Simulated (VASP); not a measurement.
# C (Im-3m) in VASP: a series of runs

C is run at these levels: PBE; tasks: electric field gradients.

All numbers are computed with VASP 6.6.1; they aren't measurements. Logs are shortened: lines on timing, memory, paths and dates and some standing lists are left out, and cuts for length are marked.

## (1) The cell of the first run

The structure is cubic, space group Im-3m (No. 229). Conventional cell: a = 2.368 Å, b = 2.368 Å, c = 2.368 Å, α = 90.00°, β = 90.00°, γ = 90.00°. Within 2.7 Å of C (site symmetry m-3m) lie 14 C at 2.05 to 2.37 Å.

## (2) Electric field gradients, PBE

Contents of INCAR:

```
SYSTEM = C
PREC = Accurate ; ENCUT = 520
EDIFF = 1E-8 ; ISMEAR = -1
SIGMA = 0.03 ; LREAL = .FALSE.
LASPH = .TRUE. ; NELM = 120
ALGO = Normal ; ISIF = 2
LWAVE = .FALSE. ; LCHARG = .FALSE.
GGA = PE ; LEFG = .TRUE.
NBANDS = 8 ; GGA_COMPAT = .FALSE.
```

Contents of KPOINTS:

```
Automatic mesh
0
G
  16 16 16
  0 0 0
```

Contents of POSCAR:

```
C
1.0
   -1.1840853010      1.1840853010      1.1840853010
    1.1840853010     -1.1840853010      1.1840853010
    1.1840853010      1.1840853010     -1.1840853010
C
1
Direct
    0.0000000000      0.0000000000      0.0000000000
```

Potentials or basis: VASP PAW PBE potentials, release 64 (C).

On the command line:

```
$ cat potpaw_PBE.64/C/POTCAR > POTCAR
$ mpirun -np 1 vasp_std > vasp.out
```

OUTCAR:

```text
SYSTEM = C
   PREC = Accurate
   ENCUT = 520
   EDIFF = 1E-8
   ISMEAR = -1
   LREAL = .FALSE.
   LASPH = .TRUE.
   NELM = 120
   ISIF = 2
   GGA = PE

 ion  position               nearest neighbor table
   1  0.000  0.000  0.000-

  LATTYP: Found a body centered cubic cell.
 ALAT       =     2.3681706020

  Lattice vectors:

 A1 = (  -1.1840853010,   1.1840853010,   1.1840853010)
 A2 = (   1.1840853010,  -1.1840853010,   1.1840853010)
 A3 = (   1.1840853010,   1.1840853010,  -1.1840853010)

Analysis of symmetry for initial positions (statically):
=====================================================================
 Subroutine PRICEL returns:
 Original cell was already a primitive cell.

 Routine SETGRP: Setting up the symmetry group for a
 body centered cubic supercell.

 Subroutine GETGRP returns: Found 48 space group operations
 (whereof 48 operations were pure point group operations)
 out of a pool of 48 trial point group operations.

The static configuration has the point symmetry O_h .

Analysis of symmetry for dynamics (positions and initial velocities):
=====================================================================
 Subroutine PRICEL returns:
 Original cell was already a primitive cell.

 Routine SETGRP: Setting up the symmetry group for a
 body centered cubic supercell.

 Subroutine GETGRP returns: Found 48 space group operations
 (whereof 48 operations were pure point group operations)
 out of a pool of 48 trial point group operations.

The dynamic configuration has the point symmetry O_h .

 Subroutine INISYM returns: Found 48 space group operations
 (whereof 48 operations are pure point group operations),
 and found     1 'primitive' translations

----------------------------------------------------------------------------------------

                                     Primitive cell

  volume of cell :       6.6406

  direct lattice vectors                    reciprocal lattice vectors
    -1.184085301  1.184085301  1.184085301     0.000000000  0.422266875  0.422266875
     1.184085301 -1.184085301  1.184085301     0.422266875  0.000000000  0.422266875
     1.184085301  1.184085301 -1.184085301     0.422266875  0.422266875  0.000000000

  length of vectors
     2.050895902  2.050895902  2.050895902     0.597175542  0.597175542  0.597175542

  position of ions in fractional coordinates (direct lattice)
     0.000000000  0.000000000  0.000000000

  ion indices of the primitive-cell ions
   primitive index   ion index
                 1           1

----------------------------------------------------------------------------------------

 KPOINTS: Automatic mesh

Automatic generation of k-mesh.
 Grid dimensions read from file:
 generate k-points for:   16   16   16

 Generating k-lattice:

  Cartesian coordinates                     Fractional coordinates (reciprocal lattice)
     0.000000000  0.026391680  0.026391680     0.062500000  0.000000000  0.000000000
     0.026391680  0.000000000  0.026391680     0.000000000  0.062500000  0.000000000
     0.026391680  0.026391680  0.000000000     0.000000000  0.000000000  0.062500000

  Length of vectors
     0.037323471  0.037323471  0.037323471

  Shift w.r.t. Gamma in fractional coordinates (k-lattice)
     0.000000000  0.000000000  0.000000000

 Subroutine IBZKPT returns following result:
 ===========================================

 Found    145 irreducible k-points:

 Following reciprocal coordinates:
            Coordinates               Weight
  0.000000  0.000000  0.000000      1.000000
  0.062500  0.000000  0.000000     12.000000
  0.125000  0.000000  0.000000     12.000000
  0.187500  0.000000  0.000000     12.000000
  0.250000  0.000000  0.000000     12.000000
  0.312500  0.000000  0.000000     12.000000
[... 16 lines left out ...]
  0.187500  0.187500  0.000000     24.000000
  0.250000  0.187500 -0.000000     48.000000
 [... further k-points ...]
   k-points           NKPTS =    145   k-points in BZ     NKDIM =    145   number of bands    NBANDS=      8
   number of dos      NEDOS =    301   number of ions     NIONS =      1
   total plane-waves  NPLWV =   4096
   dimension x,y,z NGX =    16 NGY =   16 NGZ =   16
   dimension x,y,z NGXF=    32 NGYF=   32 NGZF=   32
   ions per type =               1
   NGX,Y,Z   is equivalent  to a cutoff of  12.97, 12.97, 12.97 a.u.
   NGXF,Y,Z  is equivalent  to a cutoff of  25.94, 25.94, 25.94 a.u.
 SYSTEM =  C
   PREC   = accura    normal or accurate (medium, high low for compatibility)
   ISTART =      0    job   : 0-new  1-cont  2-samecut
   ICHARG =      2    charge: 1-file 2-atom 10-const
   ISPIN  =      1    spin polarized calculation?
   LNONCOLLINEAR =      F non collinear calculations
   LSORBIT =      F    spin-orbit coupling
   LASPH  =      T    aspherical Exc in radial PAW
   ENCUT  =  520.0 eV  38.22 Ry    6.18 a.u.   3.81  3.81  3.81*2*pi/ulx,y,z
   NELM   =    120;   NELMIN=  2; NELMDL= -5     # of ELM steps
   EDIFF  = 0.1E-07   stopping-criterion for ELM
   LREAL  =      F    real-space projection
   EDIFFG = 0.1E-06   stopping-criterion for IOM
   NSW    =      0    number of steps for IOM
   IBRION =     -1    ionic relax: 0-MD 1-quasi-New 2-CG
   NFREE  =      0    steps in history (QN), initial steepest desc. (CG)
   ISIF   =      2    stress and relaxation
   ISYM   =      2    0-nonsym 1-usesym 2-fastsym
   POTIM  = 0.5000    time-step for ionic-motion
   TEBEG  =    0.0;   TEEND  =   0.0 temperature during run
   PSTRESS=    0.0 pullay stress
   NELECT =       4.0000    total number of electrons
   NUPDOWN=      -1.0000    fix difference up-down
   EMIN   =  10.00;   EMAX   =-10.00  energy-range for DOS
   EFERMI =   0.00;   METHOD = LEGACY
   ISMEAR =    -1;   SIGMA  =   0.03  broadening in eV -4-tet -1-fermi 0-gaus
   EFERMI_NEDOS =   21; number of points for ismear=-14 and -15
   IALGO  =     38    algorithm
   IMIX   =      4    mixing-type and parameters
     AMIX     =   0.40;   BMIX     =  1.00
     AMIX_MAG =   1.60;   BMIX_MAG =  1.00
  volume/ion in A,a.u.               =       6.64        44.81
  Fermi-wavevector in a.u.,A,eV,Ry     =   1.382585  2.612707 26.008098  1.911541
  Thomas-Fermi vector in A             =   2.507263
   LORBIT       =      0    0 simple, 1 ext, 2 COOP (PROOUT), +10 PAW based schemes
   GGA     = PE    functional components
   LHFCALC =     F    Hartree Fock is set to
   AEXX    =    0.0000 exact exchange contribution
   IVDW    =     0    specifies the selected vdW correction
   LEPSILON=     F    determine dielectric tensor
   LRPA    =     F    only Hartree local field effects (RPA)
 non-spin polarized calculation
  energy-cutoff  :      520.00
  volume of cell :        6.64
 maximum number of plane-waves:       188
   NGX =  7   NGY =  7   NGZ =  7

 number of electron       4.0000000 magnetization

 Free energy of the ion-electron system (eV)
  ---------------------------------------------------
  ext. energy  EPLUGINS =         0.00000000
  ---------------------------------------------------
  free energy    TOTEN  =        -4.86690224 eV

  energy without entropy =       -4.86534648  energy(sigma->0) =       -4.86612436

 E-fermi :   8.5827     XC(G=0): -13.1556

 val. band max:        8.5650645019   @ k =  -0.4375   0.4375   0.3125
 cond. band min:       8.5967121474   @ k =  -0.3125   0.3125   0.0625
 fundamental gap:      0.0316476455
 Fermi energy:         8.5826942583

 k-point     1 :       0.0000    0.0000    0.0000
  band No.  band energies     occupation
      1     -11.1095      2.00000
      2      17.7108      0.00000
      3      17.7108      0.00000
      4      17.7108      0.00000
      5      41.9130      0.00000
      6      41.9130      0.00000
      7      41.9130      0.00000
      8      44.2229      0.00000

 k-point     2 :       0.0625    0.0000    0.0000
  band No.  band energies     occupation
      1     -10.9338      2.00000
      2      17.2794      0.00000
      3      17.4658      0.00000
      4      17.6610      0.00000
      5      40.5560      0.00000
      6      40.6919      0.00000
      7      42.5321      0.00000
      8      44.2362      0.00000

 k-point     3 :       0.1250    0.0000    0.0000
  band No.  band energies     occupation
      1     -10.4074      2.00000
      2      16.0066      0.00000
      3      16.8127      0.00000
      4      17.5160      0.00000
      5      37.4776      0.00000
      6      38.5270      0.00000
      7      43.8149      0.00000
      8      44.1921      0.00000

 k-point     4 :       0.1875    0.0000    0.0000
  band No.  band energies     occupation
      1      -9.5322      2.00000
      2      13.9803      0.00000
      3      15.9361      0.00000
      4      17.2935      0.00000
      5      34.8197      0.00000
      6      36.4473      0.00000
      7      43.1766      0.00000
      8      44.1549      0.00000

 k-point     5 :       0.2500    0.0000    0.0000
  band No.  band energies     occupation
      1      -8.3119      2.00000
      2      11.3895      0.00000
      3      15.0216      0.00000
      4      17.0254      0.00000
      5      32.9150      0.00000
      6      34.6762      0.00000
      7      43.1439      0.00000
      8      44.1091      0.00000
[... 177 lines left out ...]
 k-point    22 :       0.4375    0.1250    0.0000
  band No.  band energies     occupation
      1       0.2302      2.00000
      2       0.4043      2.00000
      3      11.3083      0.00000
      4      15.2688      0.00000
      5      31.4066      0.00000
      6      33.1370      0.00000
      7      42.3050      0.00000
      8      46.1329      0.00000

 k-point    23 :       0.1875    0.1875    0.0000
  band No.  band energies     occupation
      1      -6.4070      2.00000
      2       9.9288      0.00000
      3      11.7468      0.00000
      4      15.7452      0.00000
      5      33.0942      0.00000
      6      33.7542      0.00000
      7      42.8053      0.00000
      8      44.0306      0.00000

 k-point    24 :       0.2500    0.1875   -0.0000
  band No.  band energies     occupation
      1      -4.6924      2.00000
      2       7.7141      2.00000
      3      10.3049      0.00000
      4      15.3227      0.00000
      5      32.8993      0.00000
      6      33.6452      0.00000
      7      42.0389      0.00000
      8      45.1248      0.00000

 [... further k-points ...]

------------------------ aborting loop because EDIFF is reached ----------------------------------------

  FORCE on cell =-STRESS in cart. coord.  units (eV):
  Direction    XX          YY          ZZ          XY          YZ          ZX
  --------------------------------------------------------------------------------------
  -------------------------------------------------------------------------------------
  Total        0.0051533      0.0051533      0.0051533      0.0000000     -0.0000000     -0.0000000
  in kB        1.2433382      1.2433382      1.2433382      0.0000000     -0.0000000     -0.0000000
  external PRESSURE =       1.2433382 kB  Pullay stress =       0.0000000 kB

 VOLUME and BASIS-vectors are now :
 -----------------------------------------------------------------------------
  energy-cutoff  :      520.00
  volume of cell :        6.64
      direct lattice vectors                 reciprocal lattice vectors
    -1.184085301  1.184085301  1.184085301     0.000000000  0.422266875  0.422266875
     1.184085301 -1.184085301  1.184085301     0.422266875  0.000000000  0.422266875
     1.184085301  1.184085301 -1.184085301     0.422266875  0.422266875  0.000000000

 POSITION                                       TOTAL-FORCE (eV/Angst)
 -----------------------------------------------------------------------------------
      0.00000      0.00000      0.00000        -0.000000     -0.000000      0.000000
 -----------------------------------------------------------------------------------
    total drift:                                0.000000      0.000000     -0.000000

  FREE ENERGIE OF THE ION-ELECTRON SYSTEM (eV)
  ---------------------------------------------------
  free  energy   TOTEN  =        -4.8669022411 eV

  energy  without entropy=       -4.8653464808  energy(sigma->0) =       -4.86612436

 Electric field gradients (V/A^2)
---------------------------------------------------------------------
 ion       V_xx      V_yy      V_zz      V_xy      V_xz      V_yz
---------------------------------------------------------------------
   1       0.000    -0.000    -0.000    -0.000    -0.000    -0.000
---------------------------------------------------------------------

 Electric field gradients after diagonalization (V/A^2)
 (convention: |V_zz| > |V_xx| > |V_yy|)
----------------------------------------------------------------------
 ion       V_xx      V_yy      V_zz     asymmetry (V_yy - V_xx)/ V_zz
----------------------------------------------------------------------
   1       0.000     0.000    -0.000       0.000
----------------------------------------------------------------------

           NMR quadrupolar parameters

 Cq : quadrupolar parameter    Cq=e*Q*V_zz/h
 eta: asymmetry parameters     (V_yy - V_xx)/ V_zz
 Q  : nuclear electric quadrupole moment in mb (millibarn)
----------------------------------------------------------------------
 ion       Cq(MHz)       eta       Q (mb)
----------------------------------------------------------------------
   1      -0.000       0.000       1.000
----------------------------------------------------------------------
```

Run time: 4.4 s. Hardware: 1 thread of Intel Xeon 8259CL, shared host; peak memory 0.11 GiB.

What came out:

```yaml
Free_energy: -4.8669 eV
Pressure: 0.1 GPa
Band_gap_on_the_k_mesh: zero (bands 2 and 3 overlap by 14.05 eV)
Largest_electric_field_gradient_by_atom: zero within the noise of the run
```

## (3) Electric field gradients, PBE

Contents of INCAR:

```
PREC = Accurate
ENCUT = 520
EDIFF = 1E-8
ISMEAR = -1
SIGMA = 0.03
LREAL = F
LASPH = T
NELM = 120
ALGO = Normal
ISIF = 2
LWAVE = F
LCHARG = F
GGA = PE
LEFG = T
NBANDS = 8
GGA_COMPAT = F
```

Contents of KPOINTS:

```
Automatic mesh
0
Gamma
  16 16 16
```

POSCAR is that of step 2.

Potentials or basis: VASP PAW PBE potentials, release 64 (C).

On the command line:

```
$ cat potpaw_PBE.64/C/POTCAR > POTCAR
$ mpirun -np 1 vasp_std > vasp.out
```

OUTCAR:

```text
PREC = Accurate
   ENCUT = 520
   EDIFF = 1E-8
   ISMEAR = -1
   LREAL = F
   LASPH = T
   NELM = 120
   ISIF = 2
   GGA = PE

 ion  position               nearest neighbor table
   1  0.000  0.000  0.000-

  LATTYP: Found a body centered cubic cell.
 ALAT       =     2.3681706020

  Lattice vectors:

 A1 = (  -1.1840853010,   1.1840853010,   1.1840853010)
 A2 = (   1.1840853010,  -1.1840853010,   1.1840853010)
[... 469 lines left out ...]
    total drift:                                0.000000      0.000000     -0.000000

  FREE ENERGIE OF THE ION-ELECTRON SYSTEM (eV)
  ---------------------------------------------------
  free  energy   TOTEN  =        -4.8669022411 eV

  energy  without entropy=       -4.8653464808  energy(sigma->0) =       -4.86612436

 Electric field gradients (V/A^2)
---------------------------------------------------------------------
 ion       V_xx      V_yy      V_zz      V_xy      V_xz      V_yz
---------------------------------------------------------------------
   1       0.000    -0.000    -0.000    -0.000    -0.000    -0.000
---------------------------------------------------------------------

 Electric field gradients after diagonalization (V/A^2)
 (convention: |V_zz| > |V_xx| > |V_yy|)
----------------------------------------------------------------------
 ion       V_xx      V_yy      V_zz     asymmetry (V_yy - V_xx)/ V_zz
----------------------------------------------------------------------
   1       0.000     0.000    -0.000       0.000
----------------------------------------------------------------------

           NMR quadrupolar parameters

 Cq : quadrupolar parameter    Cq=e*Q*V_zz/h
 eta: asymmetry parameters     (V_yy - V_xx)/ V_zz
 Q  : nuclear electric quadrupole moment in mb (millibarn)
----------------------------------------------------------------------
 ion       Cq(MHz)       eta       Q (mb)
----------------------------------------------------------------------
   1      -0.000       0.000       1.000
----------------------------------------------------------------------
```

OSZICAR:

```text
N       E                     dE             d eps       ncg     rms          rms(c)
DAV:   1    -0.312553311516E+01   -0.31255E+01   -0.24776E+03  2480   0.493E+02
DAV:   2    -0.485729918792E+01   -0.17318E+01   -0.16262E+01  3104   0.298E+01
DAV:   3    -0.486278046373E+01   -0.54813E-02   -0.54798E-02  2568   0.181E+00
DAV:   4    -0.486278166635E+01   -0.12026E-05   -0.12022E-05  3368   0.267E-02
DAV:   5    -0.486278166530E+01    0.10533E-08   -0.14141E-09  2576   0.164E-04    0.972E-01
DAV:   6    -0.486518522946E+01   -0.24036E-02   -0.62842E-04  2712   0.173E-01    0.575E-01
DAV:   7    -0.486689575749E+01   -0.17105E-02   -0.14218E-03  2768   0.266E-01    0.352E-02
DAV:   8    -0.486690240145E+01   -0.66440E-05   -0.25699E-05  2816   0.364E-02    0.298E-03
DAV:   9    -0.486690230019E+01    0.10126E-06   -0.17848E-07  2632   0.353E-03    0.271E-03
DAV:  10    -0.486690224526E+01    0.54928E-07   -0.17000E-08  2792   0.106E-03    0.180E-04
DAV:  11    -0.486690224111E+01    0.41534E-08   -0.11226E-10  1280   0.912E-05
   1 F= -.48669022E+01 E0= -.48661244E+01  d E =-.155576E-02
```

stdout:

```text
POSCAR found type information on POSCAR C
 POSCAR found :  1 types and       1 ions
 scaLAPACK will be used
 LDA part: xc-table for (Slater+PW92), standard interpolation
 POSCAR, INCAR and KPOINTS ok, starting setup
 FFT: planning ... GRIDC
 FFT: planning ... GRID_SOFT
 FFT: planning ... GRID
 WAVECAR not read
 entering main loop
ion   1
```

Run time: 6.9 s. Hardware: 1 thread of Intel Xeon 8259CL, shared host; peak memory 0.11 GiB.

Results:

```
Free energy                             : -4.8669 eV
Pressure                                : 0.1 GPa
Band gap on the k mesh                  : zero (bands 2 and 3 overlap by 14.05 eV)
Largest electric field gradient by atom : zero within the noise of the run
```

Levels at points of the mesh, in eV from the Fermi level:
```
           k point  band 1  band 2  band 3  band 4  band 5  band 6  band 7
(0.00, 0.00, 0.00)  -19.69    9.13    9.13    9.13   33.33   33.33   33.33
(0.50, 0.00, 0.00)   -8.90   -8.61    4.45    7.72   21.76   22.87   35.37
(0.50, 0.50, 0.50)   -1.56   -1.56   -1.56    0.65   11.99   11.99   43.74
```

[end of part 1 of 2]
